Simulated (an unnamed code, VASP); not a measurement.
## SnSe in VASP and in the unnamed code

```xyz
2
Lattice="0.0000 3.0100 3.0100 3.0100 0.0000 3.0100 3.0100 3.0100 0.0000" Properties=species:S:1:pos:R:3 pbc="T T T"
Sn    0.0000    0.0000    0.0000
Se    3.0100    3.0100    3.0100
```

Alike in both runs: functional PBEsol; k mesh 8 × 8 × 8; occupations fermi-dirac, width 0.05 eV; non-collinear spin, spin-orbit coupling.

```csv
,VASP,unnamed code
version,VASP 6.6.1,unnamed code
potentials or method,"VASP PAW PBE potentials, release 64 (Sn_d, Se)",unnamed-code PAW
plane-wave cutoff (eV),520,420
valence electrons in the cell,20,30
task,single point,band structure
```

|  | VASP | unnamed code | unnamed code less VASP |
| --- | --- | --- | --- |
| pressure (GPa) | -1.9 | -2.0 | -0.04 |

VASP's potentials were made for PBE, not for PBEsol. VASP's potentials hold 20 valence electrons a cell and the unnamed code's 30, so a difference there can come from the potentials and not from the codes.

How long it took:

|  | VASP | unnamed code |
| --- | --- | --- |
| wall time | not given | 31 s |
| run on | 1 core | 1 thread |
| processor | Intel Xeon Platinum 8259CL (Skylake/Cascade Lake) | Intel Xeon at 2.3 GHz |
| launch command | `mpirun -np 1 vasp_ncl > vasp.out` | `dft run input.yaml --threads 1 --pin off --max-ram 3584MiB --backend cpu --events-out ev --progress --plain --runs-dir out` |

Each run was timed once on a host shared with other jobs, which can slow it. A time includes anything else that the run computed. The unnamed code was a development build.
